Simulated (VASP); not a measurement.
# SmAuSe3 (Pm-3m) in VASP: a series of runs, part 2 of 3

VASP 6.6.1. The steps go on from the part before.

## 3. Single point, PBE

This run uses another cell than the first one, of 25.86 Å³/atom.

INCAR

```
  ALGO = Normal
  EDIFF = 1E-6
  ENCUT = 500
  GGA = PE
  GGA_COMPAT = F
  ISIF = 2
  ISMEAR = 0
  LASPH = T
  LCHARG = F
  LMAXMIX = 6
  LREAL = F
  LWAVE = F
  NBANDS = 28
  NELM = 200
  PREC = Accurate
  SIGMA = 0.1
```

KPOINTS

```
k-points
0
Gamma
  4 4 4
```

POSCAR

```
SmAuSe3
1.0
    5.0566774025      0.0000000000      0.0000000000
    0.0000000000      5.0566774025      0.0000000000
    0.0000000000      0.0000000000      5.0566774025
Sm Se Au
1 3 1
Direct
    0.0000000000      0.0000000000      0.0000000000
    0.0000000000      0.5000000000      0.5000000000
    0.5000000000      0.0000000000      0.5000000000
    0.5000000000      0.5000000000      0.0000000000
    0.5000000000      0.5000000000      0.5000000000
```

Potentials or basis: VASP PAW PBE potentials, release 64 (Sm_3, Se, Au), 4f in core.

Run with:

```console
> cat potpaw_PBE.64/Sm_3/POTCAR potpaw_PBE.64/Se/POTCAR potpaw_PBE.64/Au/POTCAR > POTCAR
> mpirun -np 1 vasp_std > vasp.out
```

OUTCAR:

```text
EDIFF = 1E-6
   ENCUT = 500
   GGA = PE
   ISIF = 2
   ISMEAR = 0
   LASPH = T
   LREAL = F
   NELM = 200
   PREC = Accurate

 ion  position               nearest neighbor table
   1  0.000  0.000  0.000-
   2  0.000  0.500  0.500-   5 2.53   5 2.53
   3  0.500  0.000  0.500-   5 2.53   5 2.53
   4  0.500  0.500  0.000-   5 2.53   5 2.53
   5  0.500  0.500  0.500-   2 2.53   3 2.53   4 2.53   4 2.53   3 2.53   2 2.53

  LATTYP: Found a simple cubic cell.
 ALAT       =     5.0566774025

  Lattice vectors:

 A1 = (   5.0566774025,   0.0000000000,   0.0000000000)
 A2 = (   0.0000000000,   5.0566774025,   0.0000000000)
 A3 = (   0.0000000000,   0.0000000000,   5.0566774025)

Analysis of symmetry for initial positions (statically):
=====================================================================
 Subroutine PRICEL returns:
 Original cell was already a primitive cell.

 Routine SETGRP: Setting up the symmetry group for a
 simple cubic supercell.

 Subroutine GETGRP returns: Found 48 space group operations
 (whereof 48 operations were pure point group operations)
 out of a pool of 48 trial point group operations.

The static configuration has the point symmetry O_h .

Analysis of symmetry for dynamics (positions and initial velocities):
=====================================================================
 Subroutine PRICEL returns:
 Original cell was already a primitive cell.

 Routine SETGRP: Setting up the symmetry group for a
 simple cubic supercell.

 Subroutine GETGRP returns: Found 48 space group operations
 (whereof 48 operations were pure point group operations)
 out of a pool of 48 trial point group operations.

The dynamic configuration has the point symmetry O_h .

 Subroutine INISYM returns: Found 48 space group operations
 (whereof 48 operations are pure point group operations),
 and found     1 'primitive' translations

----------------------------------------------------------------------------------------

                                     Primitive cell

  volume of cell :     129.2992

  direct lattice vectors                    reciprocal lattice vectors
     5.056677403  0.000000000  0.000000000     0.197758314  0.000000000  0.000000000
     0.000000000  5.056677403  0.000000000     0.000000000  0.197758314  0.000000000
     0.000000000  0.000000000  5.056677403     0.000000000  0.000000000  0.197758314

  length of vectors
     5.056677403  5.056677403  5.056677403     0.197758314  0.197758314  0.197758314

  position of ions in fractional coordinates (direct lattice)
     0.000000000  0.000000000  0.000000000
     0.000000000  0.500000000  0.500000000
     0.500000000  0.000000000  0.500000000
     0.500000000  0.500000000  0.000000000
     0.500000000  0.500000000  0.500000000

  ion indices of the primitive-cell ions
   primitive index   ion index
                 1           1
                 2           2
                 3           3
                 4           4
                 5           5

----------------------------------------------------------------------------------------

 KPOINTS: k-points

Automatic generation of k-mesh.
[... 23 lines left out ...]
  0.000000  0.000000  0.000000      1.000000
  0.250000  0.000000  0.000000      6.000000
  0.500000  0.000000  0.000000      3.000000
  0.250000  0.250000  0.000000     12.000000
  0.500000  0.250000  0.000000     12.000000
  0.500000  0.500000  0.000000      3.000000
  0.250000  0.250000  0.250000      8.000000
  0.500000  0.250000  0.250000     12.000000
  0.500000  0.500000  0.250000      6.000000
  0.500000  0.500000  0.500000      1.000000
   k-points           NKPTS =     10   k-points in BZ     NKDIM =     10   number of bands    NBANDS=     28
   number of dos      NEDOS =    301   number of ions     NIONS =      5
   total plane-waves  NPLWV =  64000
   dimension x,y,z NGX =    40 NGY =   40 NGZ =   40
   dimension x,y,z NGXF=    80 NGYF=   80 NGZF=   80
   ions per type =               1   3   1
   NGX,Y,Z   is equivalent  to a cutoff of  13.15, 13.15, 13.15 a.u.
   NGXF,Y,Z  is equivalent  to a cutoff of  26.30, 26.30, 26.30 a.u.
 SYSTEM =  unknown system
   PREC   = accura    normal or accurate (medium, high low for compatibility)
   ISTART =      0    job   : 0-new  1-cont  2-samecut
   ICHARG =      2    charge: 1-file 2-atom 10-const
   ISPIN  =      1    spin polarized calculation?
   LNONCOLLINEAR =      F non collinear calculations
   LSORBIT =      F    spin-orbit coupling
   LASPH  =      T    aspherical Exc in radial PAW
   ENCUT  =  500.0 eV  36.75 Ry    6.06 a.u.   9.22  9.22  9.22*2*pi/ulx,y,z
   NELM   =    200;   NELMIN=  2; NELMDL= -5     # of ELM steps
   EDIFF  = 0.1E-05   stopping-criterion for ELM
   LREAL  =      F    real-space projection
   EDIFFG = 0.1E-04   stopping-criterion for IOM
   NSW    =      0    number of steps for IOM
   IBRION =     -1    ionic relax: 0-MD 1-quasi-New 2-CG
   NFREE  =      0    steps in history (QN), initial steepest desc. (CG)
   ISIF   =      2    stress and relaxation
   ISYM   =      2    0-nonsym 1-usesym 2-fastsym
   POTIM  = 0.5000    time-step for ionic-motion
   TEBEG  =    0.0;   TEEND  =   0.0 temperature during run
   PSTRESS=    0.0 pullay stress
   NELECT =      40.0000    total number of electrons
   NUPDOWN=      -1.0000    fix difference up-down
   EMIN   =  10.00;   EMAX   =-10.00  energy-range for DOS
   EFERMI =   0.00;   METHOD = LEGACY
   ISMEAR =     0;   SIGMA  =   0.10  broadening in eV -4-tet -1-fermi 0-gaus
   EFERMI_NEDOS =   21; number of points for ismear=-14 and -15
   IALGO  =     38    algorithm
   IMIX   =      4    mixing-type and parameters
     AMIX     =   0.40;   BMIX     =  1.00
     AMIX_MAG =   1.60;   BMIX_MAG =  1.00
  volume/ion in A,a.u.               =      25.86       174.51
  Fermi-wavevector in a.u.,A,eV,Ry     =   1.107209  2.092321 16.679540  1.225912
  Thomas-Fermi vector in A             =   2.243720
   LORBIT       =      0    0 simple, 1 ext, 2 COOP (PROOUT), +10 PAW based schemes
   GGA     = PE    functional components
   LHFCALC =     F    Hartree Fock is set to
   AEXX    =    0.0000 exact exchange contribution
   IVDW    =     0    specifies the selected vdW correction
   LEPSILON=     F    determine dielectric tensor
   LRPA    =     F    only Hartree local field effects (RPA)
 non-spin polarized calculation
 Gauss-broadening in eV      SIGMA  =   0.10
  energy-cutoff  :      500.00
  volume of cell :      129.30
 maximum number of plane-waves:      3328
 NGX is ok and might be reduce to    40
   NGX = 19   NGY = 19   NGZ = 19

 number of electron      39.9999999 magnetization

 Free energy of the ion-electron system (eV)
  ---------------------------------------------------
  ext. energy  EPLUGINS =         0.00000000
  ---------------------------------------------------
  free energy    TOTEN  =       -20.33317777 eV

  energy without entropy =      -20.31575399  energy(sigma->0) =      -20.32446588

 E-fermi :   4.5592     XC(G=0):  -9.7713

 val. band max:        4.5122380779   @ k =   0.5000   0.5000   0.2500
 cond. band min:       4.6532983734   @ k =   0.2500   0.2500   0.2500
 fundamental gap:      0.1410602955
 Fermi energy:         4.5592357058

 k-point     1 :       0.0000    0.0000    0.0000
  band No.  band energies     occupation
      1     -38.8403      2.00000
      2     -18.0315      2.00000
      3     -18.0315      2.00000
      4     -18.0315      2.00000
      5      -9.7942      2.00000
      6      -8.3086      2.00000
[... 299 lines left out ...]
     27       7.1738      0.00000
     28       9.9185      0.00000

------------------------ aborting loop because EDIFF is reached ----------------------------------------

  FORCE on cell =-STRESS in cart. coord.  units (eV):
  Direction    XX          YY          ZZ          XY          YZ          ZX
  --------------------------------------------------------------------------------------
  -------------------------------------------------------------------------------------
  Total        0.1371260      0.1371260      0.1371260     -0.0000000     -0.0000000      0.0000000
  in kB        1.6991618      1.6991618      1.6991618     -0.0000000     -0.0000000      0.0000000
  external PRESSURE =       1.6991618 kB  Pullay stress =       0.0000000 kB

 VOLUME and BASIS-vectors are now :
 -----------------------------------------------------------------------------
  energy-cutoff  :      500.00
  volume of cell :      129.30
      direct lattice vectors                 reciprocal lattice vectors
     5.056677403  0.000000000  0.000000000     0.197758314  0.000000000  0.000000000
     0.000000000  5.056677403  0.000000000     0.000000000  0.197758314  0.000000000
     0.000000000  0.000000000  5.056677403     0.000000000  0.000000000  0.197758314

 POSITION                                       TOTAL-FORCE (eV/Angst)
 -----------------------------------------------------------------------------------
      0.00000      0.00000      0.00000         0.000000      0.000000      0.000000
      0.00000      2.52834      2.52834         0.000000      0.000000      0.000000
      2.52834      0.00000      2.52834         0.000000      0.000000      0.000000
      2.52834      2.52834      0.00000         0.000000      0.000000      0.000000
      2.52834      2.52834      2.52834         0.000000      0.000000      0.000000
 -----------------------------------------------------------------------------------
    total drift:                                0.000000      0.000000     -0.000000

  FREE ENERGIE OF THE ION-ELECTRON SYSTEM (eV)
  ---------------------------------------------------
  free  energy   TOTEN  =       -20.3331777712 eV

  energy  without entropy=      -20.3157539925  energy(sigma->0) =      -20.32446588
```

OSZICAR:

```text
N       E                     dE             d eps       ncg     rms          rms(c)
DAV:   1     0.240336809523E+03    0.24034E+03   -0.17162E+04   560   0.122E+03
DAV:   2    -0.913098533028E+01   -0.24947E+03   -0.24140E+03   696   0.264E+02
DAV:   3    -0.222585538117E+02   -0.13128E+02   -0.12899E+02   644   0.561E+01
DAV:   4    -0.224412883291E+02   -0.18273E+00   -0.18208E+00   652   0.718E+00
DAV:   5    -0.224433632967E+02   -0.20750E-02   -0.20748E-02   684   0.782E-01    0.139E+01
DAV:   6    -0.203620193461E+02    0.20813E+01   -0.84726E+00   596   0.229E+01    0.118E+01
DAV:   7    -0.203481148907E+02    0.13904E-01   -0.13070E+00   608   0.646E+00    0.577E+00
DAV:   8    -0.203343567441E+02    0.13758E-01   -0.84295E-02   624   0.151E+00    0.141E+00
DAV:   9    -0.203328721976E+02    0.14845E-02   -0.13841E-02   664   0.930E-01    0.215E-01
DAV:  10    -0.203331784215E+02   -0.30622E-03   -0.15133E-03   612   0.213E-01    0.920E-02
DAV:  11    -0.203331622563E+02    0.16165E-04   -0.11536E-04   608   0.718E-02    0.305E-02
DAV:  12    -0.203331773201E+02   -0.15064E-04   -0.24276E-05   620   0.282E-02    0.580E-03
DAV:  13    -0.203331777712E+02   -0.45105E-06   -0.30806E-06   512   0.944E-03
   1 F= -.20333178E+02 E0= -.20324466E+02  d E =-.174238E-01
```

stdout:

```text
POSCAR found type information on POSCAR SmSeAu
 POSCAR found :  3 types and       5 ions
 scaLAPACK will be used
 LDA part: xc-table for (Slater+PW92), standard interpolation
 POSCAR, INCAR and KPOINTS ok, starting setup
 FFT: planning ... GRIDC
 FFT: planning ... GRID_SOFT
 FFT: planning ... GRID
 WAVECAR not read
 entering main loop
```

Run time: 40 s. Hardware: 1 thread of Intel Xeon Platinum 8259CL at 2.50GHz (Skylake/Cascade Lake), shared host; peak memory 0.26 GiB.

What came out:

| Item | Value |
| --- | --- |
| Free energy | -20.3332 eV |
| Pressure | 0.2 GPa |
| Band gap on the k mesh | zero (bands 20 and 21 overlap by 2.32 eV) |

Caveat: spin-orbit coupling is left out, which moves the levels of the heavy elements; the 4f electrons are frozen in the core, so they carry no moment and show no levels; the run has no spin polarisation. Spin polarisation is off, so any magnetic state and its effect on volume and gap are missing.

[end of part 2 of 3]
